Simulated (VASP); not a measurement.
Wanted: the native input for a VASP 6.6.1 run.

| Quantity | Value |
| --- | --- |
| Task | single point |
| Functional | PBE |
| Dispersion | D3(BJ) |
| Potentials or basis | VASP PAW PBE potentials, release 64 (In_d, Sb) |
| Cutoff | 400 eV |
| k mesh | 6 × 6 × 1 |
| Occupations | gaussian, width 0.05 eV |
| Spin | no spin polarisation |
| Dipole correction | yes |
| Further INCAR settings | ALGO = Normal; EDIFF = 1e-06; NBANDS = 26; NELMDL = -8 |

The structure of InSb lies in POSCAR:

```
InSb
1.0
    4.6453220953      0.0000000000      0.0000000000
   -2.3226610477      4.0229669433      0.0000000000
    0.0000000000      0.0000000000     19.0491157136
In Sb
2 2
Direct
    0.3333333333      0.6666666667      0.2964918775
    0.3333333333      1.6666666667      0.4780598351
    0.6666666667      0.3333333333      0.2362314381
    0.6666666667      1.3333333333      0.4008944441
```

This cell differs from its parent crystal: layers slid over each other, then relaxed in part.

The input as run:

INCAR

```
SYSTEM = InSb
ALGO     = Normal         ! electronic algorithm
DIPOL    = 0.5 0.5 0.353
EDIFF    = 1E-6           ! SCF threshold, eV
ENCUT    = 400            ! plane-wave cutoff, eV
GGA      = PE             ! functional
GGA_COMPAT= .False.      
IDIPOL   = 3            
ISIF     = 2              ! what is computed and relaxed
ISMEAR   = 0              ! smearing method
IVDW     = 12             ! dispersion correction
LASPH    = .True.         ! aspherical terms in the spheres
LCHARG   = .False.        ! write CHGCAR
LDIPOL   = .True.       
LREAL    = .False.        ! projectors in reciprocal space
LWAVE    = .False.        ! write WAVECAR
NBANDS   = 26             ! bands
NELM     = 120            ! most SCF steps
NELMDL   = -8           
PREC     = Accurate       ! precision mode
SIGMA    = 0.05           ! smearing width, eV
```

KPOINTS

```
k-points
0
Gamma
  6 6 1
  0 0 0
```

Potentials or basis: VASP PAW PBE potentials, release 64 (In_d, Sb).

Launch:

```sh
$ cat potpaw_PBE.64/In_d/POTCAR potpaw_PBE.64/Sb/POTCAR > POTCAR
$ mpirun -np 1 vasp_std > vasp.out
```

Results of the run:

| Item | Value |
| --- | --- |
| Largest force | 0.020 eV/Å |
| Band gap on the k mesh | zero (bands 18 and 19 overlap by 0.42 eV) |
| Dispersion energy per atom | -0.232 eV |

Caveat: the cell differs from its parent crystal (layers slid over each other, then relaxed in part); spin-orbit coupling is left out, which moves the levels of the heavy elements.

It took 120 s on 1 thread of Intel(R) Xeon(R) Processor (Emerald Rapids), with other jobs on the host, peak memory 0.34 GiB.
